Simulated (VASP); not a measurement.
# As (R-3m) in VASP: single point with LDA

Aim: the single point of As with LDA.

All numbers are computed with VASP 6.6.1; they aren't measurements. Logs are shortened: lines on timing, memory, paths and dates and some standing lists are left out, and cuts for length are marked.

### Step 1. The cell of the first run

Symmetry: R-3m, No. 166, trigonal system. Conventional cell: a = 3.766 Å, b = 3.766 Å, c = 9.962 Å, α = 90.00°, β = 90.00°, γ = 120.00°. Within 3.3 Å of As (site symmetry 3m) lie 6 As at 2.52 to 2.99 Å.

### Step 2. Single point, LDA

INCAR

```
SYSTEM = As
PREC     = Accurate       ! precision mode
ENCUT    = 500            ! plane-wave cutoff, eV
EDIFF    = 1E-6           ! SCF threshold, eV
ISMEAR   = 0              ! smearing method
SIGMA    = 0.05           ! smearing width, eV
LREAL    = .False.        ! projectors in reciprocal space
LASPH    = .True.         ! aspherical terms in the spheres
NELM     = 120            ! most SCF steps
ALGO     = Normal         ! electronic algorithm
ISIF     = 2              ! what is computed and relaxed
LWAVE    = .False.        ! write WAVECAR
LCHARG   = .True.         ! write CHGCAR
GGA      = CA             ! functional
LELF     = .True.         ! ELF
LVHAR    = .True.       
NBANDS   = 12             ! bands
GGA_COMPAT= .False.
```

KPOINTS

```
regular mesh
0
Gamma
  7 7 7
  0 0 0
```

POSCAR

```
As
1.0
    1.8831227739      1.0872197132      3.3205394686
   -1.8831227739      1.0872197132      3.3205394686
    0.0000000000     -2.1744495623      3.3205426007
As
2
Direct
    0.7698273049      0.7698273049      0.7698283644
    0.2301726951      0.2301726951      0.2301716356
```

Potentials or basis: VASP PAW LDA potentials, release 64 (As).

The run is started by

```console
$ cat potpaw_LDA.64/As/POTCAR > POTCAR
$ mpirun -np 1 vasp_std > vasp.out
```

OUTCAR:

```text
SYSTEM = As
   PREC = Accurate
   ENCUT = 500
   EDIFF = 1E-6
   ISMEAR = 0
   LREAL = .False.
   LASPH = .True.
   NELM = 120
   ISIF = 2
   GGA = CA

 ion  position               nearest neighbor table
   1  0.770  0.770  0.770-   2 2.52   2 2.52   2 2.52
   2  0.230  0.230  0.230-   1 2.52   1 2.52   1 2.52

  LATTYP: Found a trigonal (rhomboedric) cell.
 ALAT       =     3.9691536187
 COS(alpha) =     0.5498142936

  Lattice vectors:

 A1 = (   1.8831227739,   1.0872197132,   3.3205394686)
 A2 = (  -1.8831227739,   1.0872197132,   3.3205394686)
 A3 = (   0.0000000000,  -2.1744495623,   3.3205426007)

Analysis of symmetry for initial positions (statically):
=====================================================================
 Subroutine PRICEL returns:
 Original cell was already a primitive cell.

 Routine SETGRP: Setting up the symmetry group for a
 trigonal (rhombohedral) supercell.

 Subroutine GETGRP returns: Found 12 space group operations
 (whereof 12 operations were pure point group operations)
 out of a pool of 12 trial point group operations.

The static configuration has the point symmetry D_3d.

Analysis of symmetry for dynamics (positions and initial velocities):
=====================================================================
 Subroutine PRICEL returns:
 Original cell was already a primitive cell.

 Routine SETGRP: Setting up the symmetry group for a
 trigonal (rhombohedral) supercell.

 Subroutine GETGRP returns: Found 12 space group operations
 (whereof 12 operations were pure point group operations)
 out of a pool of 12 trial point group operations.

The dynamic configuration has the point symmetry D_3d.

 Subroutine INISYM returns: Found 12 space group operations
 (whereof 12 operations are pure point group operations),
 and found     1 'primitive' translations

----------------------------------------------------------------------------------------

                                     Primitive cell

  volume of cell :      40.7903

  direct lattice vectors                    reciprocal lattice vectors
     1.883122774  1.087219713  3.320539469     0.265516411  0.153295835  0.100385419
    -1.883122774  1.087219713  3.320539469    -0.265516411  0.153295835  0.100385419
     0.000000000 -2.174449562  3.320542601     0.000000000 -0.306591380  0.100384951

  length of vectors
     3.969153619  3.969153619  3.969160372     0.322607827  0.322607827  0.322607212

  position of ions in fractional coordinates (direct lattice)
     0.769827305  0.769827305  0.769828364
     0.230172695  0.230172695  0.230171636

  ion indices of the primitive-cell ions
   primitive index   ion index
                 1           1
                 2           2

----------------------------------------------------------------------------------------

 KPOINTS: regular mesh

Automatic generation of k-mesh.
 Grid dimensions read from file:
 generate k-points for:    7    7    7

 Generating k-lattice:

  Cartesian coordinates                     Fractional coordinates (reciprocal lattice)
     0.037930916  0.021899405  0.014340774     0.142857143  0.000000000  0.000000000
    -0.037930916  0.021899405  0.014340774     0.000000000  0.142857143  0.000000000
     0.000000000 -0.043798769  0.014340707    -0.000000000 -0.000000000  0.142857143

  Length of vectors
     0.046086832  0.046086832  0.046086745

  Shift w.r.t. Gamma in fractional coordinates (k-lattice)
     0.000000000  0.000000000  0.000000000

 Subroutine IBZKPT returns following result:
 ===========================================

 Found     44 irreducible k-points:

 Following reciprocal coordinates:
            Coordinates               Weight
  0.000000  0.000000  0.000000      1.000000
  0.142857  0.000000  0.000000      6.000000
  0.285714  0.000000 -0.000000      6.000000
  0.428571  0.000000  0.000000      6.000000
  0.142857  0.142857  0.000000      6.000000
  0.285714  0.142857  0.000000     12.000000
[... 16 lines left out ...]
  0.285714  0.285714  0.142857      6.000000
  0.428571  0.285714  0.142857     12.000000
 [... further k-points ...]
   k-points           NKPTS =     44   k-points in BZ     NKDIM =     44   number of bands    NBANDS=     12
   number of dos      NEDOS =    301   number of ions     NIONS =      2
   total plane-waves  NPLWV =  27000
   dimension x,y,z NGX =    30 NGY =   30 NGZ =   30
   dimension x,y,z NGXF=    60 NGYF=   60 NGZF=   60
   ions per type =               2
   NGX,Y,Z   is equivalent  to a cutoff of  12.57, 12.57, 12.57 a.u.
   NGXF,Y,Z  is equivalent  to a cutoff of  25.13, 25.13, 25.13 a.u.
 SYSTEM =  As
   PREC   = accura    normal or accurate (medium, high low for compatibility)
   ISTART =      0    job   : 0-new  1-cont  2-samecut
   ICHARG =      2    charge: 1-file 2-atom 10-const
   ISPIN  =      1    spin polarized calculation?
   LNONCOLLINEAR =      F non collinear calculations
   LSORBIT =      F    spin-orbit coupling
   LASPH  =      T    aspherical Exc in radial PAW
   ENCUT  =  500.0 eV  36.75 Ry    6.06 a.u.   7.24  7.24  7.24*2*pi/ulx,y,z
   NELM   =    120;   NELMIN=  2; NELMDL= -5     # of ELM steps
   EDIFF  = 0.1E-05   stopping-criterion for ELM
   LREAL  =      F    real-space projection
   EDIFFG = 0.1E-04   stopping-criterion for IOM
   NSW    =      0    number of steps for IOM
   IBRION =     -1    ionic relax: 0-MD 1-quasi-New 2-CG
   NFREE  =      0    steps in history (QN), initial steepest desc. (CG)
   ISIF   =      2    stress and relaxation
   ISYM   =      2    0-nonsym 1-usesym 2-fastsym
   POTIM  = 0.5000    time-step for ionic-motion
   TEBEG  =    0.0;   TEEND  =   0.0 temperature during run
   PSTRESS=    0.0 pullay stress
   NELECT =      10.0000    total number of electrons
   NUPDOWN=      -1.0000    fix difference up-down
   EMIN   =  10.00;   EMAX   =-10.00  energy-range for DOS
   EFERMI =   0.00;   METHOD = LEGACY
   ISMEAR =     0;   SIGMA  =   0.05  broadening in eV -4-tet -1-fermi 0-gaus
   EFERMI_NEDOS =   21; number of points for ismear=-14 and -15
   IALGO  =     38    algorithm
   IMIX   =      4    mixing-type and parameters
     AMIX     =   0.40;   BMIX     =  1.00
     AMIX_MAG =   1.60;   BMIX_MAG =  1.00
  volume/ion in A,a.u.               =      20.40       137.63
  Fermi-wavevector in a.u.,A,eV,Ry     =   1.024603  1.936219 14.283556  1.049812
  Thomas-Fermi vector in A             =   2.158399
   LORBIT       =      0    0 simple, 1 ext, 2 COOP (PROOUT), +10 PAW based schemes
   GGA     = CA    functional components
   LHFCALC =     F    Hartree Fock is set to
   AEXX    =    0.0000 exact exchange contribution
   IVDW    =     0    specifies the selected vdW correction
   LEPSILON=     F    determine dielectric tensor
   LRPA    =     F    only Hartree local field effects (RPA)
 non-spin polarized calculation
 Gauss-broadening in eV      SIGMA  =   0.05
  energy-cutoff  :      500.00
  volume of cell :       40.79
 maximum number of plane-waves:      1049
 NGX is ok and might be reduce to    30
   NGX = 15   NGY = 15   NGZ = 15

 number of electron      10.0000001 magnetization

 Free energy of the ion-electron system (eV)
  ---------------------------------------------------
  ext. energy  EPLUGINS =         0.00000000
  ---------------------------------------------------
  free energy    TOTEN  =       -10.81116359 eV

  energy without entropy =      -10.81116359  energy(sigma->0) =      -10.81116359

 E-fermi :   5.9327     XC(G=0): -10.4113

 val. band max:        5.7529885772   @ k =   0.4286   0.2857   0.2857
 cond. band min:       6.1124191283   @ k =   0.4286   0.0000   0.0000
 fundamental gap:      0.3594305511
 Fermi energy:         5.9327029233

 k-point     1 :       0.0000    0.0000    0.0000
  band No.  band energies     occupation
      1      -9.3380      2.00000
      2       0.5158      2.00000
      3       3.6488      2.00000
      4       3.8492      2.00000
      5       3.8492      2.00000
      6       8.1128      0.00000
      7       9.1607      0.00000
      8       9.1607      0.00000
      9      12.4557      0.00000
     10      12.4558      0.00000
     11      12.9304      0.00000
     12      14.5911      0.00000

 k-point     2 :       0.1429    0.0000    0.0000
  band No.  band energies     occupation
      1      -9.0576      2.00000
      2      -0.6088      2.00000
      3       3.6072      2.00000
      4       3.7282      2.00000
      5       4.2255      2.00000
      6       8.1146      0.00000
      7       8.6218      0.00000
      8       8.6902      0.00000
      9      11.6147      0.00000
     10      12.3889      0.00000
     11      12.5269      0.00000
     12      16.2508      0.00000

 k-point     3 :       0.2857    0.0000   -0.0000
  band No.  band energies     occupation
      1      -8.2289      2.00000
      2      -2.7414      2.00000
      3       3.5126      2.00000
      4       3.5215      2.00000
      5       4.7988      2.00000
      6       7.1493      0.00000
      7       7.4625      0.00000
      8       7.6623      0.00000
      9      12.4793      0.00000
     10      13.2646      0.00000
     11      14.0115      0.00000
     12      18.9299      0.00000

 k-point     4 :       0.4286    0.0000    0.0000
  band No.  band energies     occupation
      1      -6.9335      2.00000
      2      -4.8311      2.00000
      3       3.3861      2.00000
      4       3.5987      2.00000
      5       5.3433      2.00000
      6       6.1124      0.00000
      7       6.4469      0.00000
      8       6.9603      0.00000
      9      14.4905      0.00000
     10      15.8050      0.00000
     11      16.5981      0.00000
     12      17.3836      0.00000

 k-point     5 :       0.1429    0.1429    0.0000
  band No.  band energies     occupation
      1      -8.9862      2.00000
      2      -0.6842      2.00000
      3       2.9295      2.00000
      4       3.2553      2.00000
      5       5.2375      2.00000
      6       7.1537      0.00000
      7       8.5316      0.00000
      8       9.6924      0.00000
      9      11.5771      0.00000
     10      12.9787      0.00000
     11      13.3604      0.00000
     12      15.1579      0.00000
[... 228 lines left out ...]
      1      -7.1470      2.00000
      2      -4.2150      2.00000
      3       2.6954      2.00000
      4       2.7247      2.00000
      5       3.6549      2.00000
      6       7.6959      0.00000
      7       7.9481      0.00000
      8       8.2606      0.00000
      9      11.8556      0.00000
     10      16.4082      0.00000
     11      17.0891      0.00000
     12      18.1565      0.00000

 k-point    22 :      -0.1429    0.1429    0.1429
  band No.  band energies     occupation
      1      -8.3089      2.00000
      2      -2.2048      2.00000
      3       2.7986      2.00000
      4       3.0007      2.00000
      5       4.1376      2.00000
      6       7.3246      0.00000
      7       8.2591      0.00000
      8       9.3490      0.00000
      9      11.2385      0.00000
     10      13.9222      0.00000
     11      14.5092      0.00000
     12      17.4408      0.00000

 k-point    23 :       0.2857    0.2857    0.1429
  band No.  band energies     occupation
      1      -8.4990      2.00000
      2      -2.0772      2.00000
      3       2.5482      2.00000
      4       3.0088      2.00000
      5       5.0665      2.00000
      6       7.3677      0.00000
      7       8.7275      0.00000
      8       9.2128      0.00000
      9      11.6064      0.00000
     10      14.2847      0.00000
     11      15.0469      0.00000
     12      16.4022      0.00000

 k-point    24 :       0.4286    0.2857    0.1429
  band No.  band energies     occupation
      1      -7.7826      2.00000
      2      -2.9647      2.00000
      3       1.1657      2.00000
      4       2.4233      2.00000
      5       4.6312      2.00000
      6       7.6934      0.00000
      7       9.1515      0.00000
      8      10.0073      0.00000
      9      11.8743      0.00000
     10      15.2199      0.00000
     11      16.6106      0.00000
     12      17.1040      0.00000

 [... further k-points ...]

------------------------ aborting loop because EDIFF is reached ----------------------------------------

  FORCE on cell =-STRESS in cart. coord.  units (eV):
  Direction    XX          YY          ZZ          XY          YZ          ZX
  --------------------------------------------------------------------------------------
  -------------------------------------------------------------------------------------
  Total        0.1324895      0.1324899      0.0805146      0.0000000     -0.0000002      0.0000000
  in kB        5.2039701      5.2039860      3.1624789      0.0000000     -0.0000082      0.0000000
  external PRESSURE =       4.5234783 kB  Pullay stress =       0.0000000 kB

 VOLUME and BASIS-vectors are now :
 -----------------------------------------------------------------------------
  energy-cutoff  :      500.00
  volume of cell :       40.79
      direct lattice vectors                 reciprocal lattice vectors
     1.883122774  1.087219713  3.320539469     0.265516411  0.153295835  0.100385419
    -1.883122774  1.087219713  3.320539469    -0.265516411  0.153295835  0.100385419
     0.000000000 -2.174449562  3.320542601     0.000000000 -0.306591380  0.100384951

 POSITION                                       TOTAL-FORCE (eV/Angst)
 -----------------------------------------------------------------------------------
      0.00000     -0.00001      7.66873         0.000000      0.000000     -0.065611
      0.00000     -0.00000      2.29289         0.000000     -0.000000      0.065611
 -----------------------------------------------------------------------------------
    total drift:                                0.000000      0.000000     -0.000000

  FREE ENERGIE OF THE ION-ELECTRON SYSTEM (eV)
  ---------------------------------------------------
  free  energy   TOTEN  =       -10.8111635891 eV

  energy  without entropy=      -10.8111635867  energy(sigma->0) =      -10.81116359
```

It took 18 s on 1 thread of Intel Xeon 8259CL, shared host; peak memory 0.15 GiB.

Results:

```yaml
Free_energy: -10.8112 eV
Pressure: 0.5 GPa
Largest_force: 0.066 eV/Å
```

Forces on the atoms (eV/Å):
```
As   0.000  0.000 -0.066
As   0.000  0.000  0.066
```

Stress tensor (GPa, compression positive):
```
0.52 0.00 0.00
0.00 0.52 0.00
0.00 0.00 0.32
```
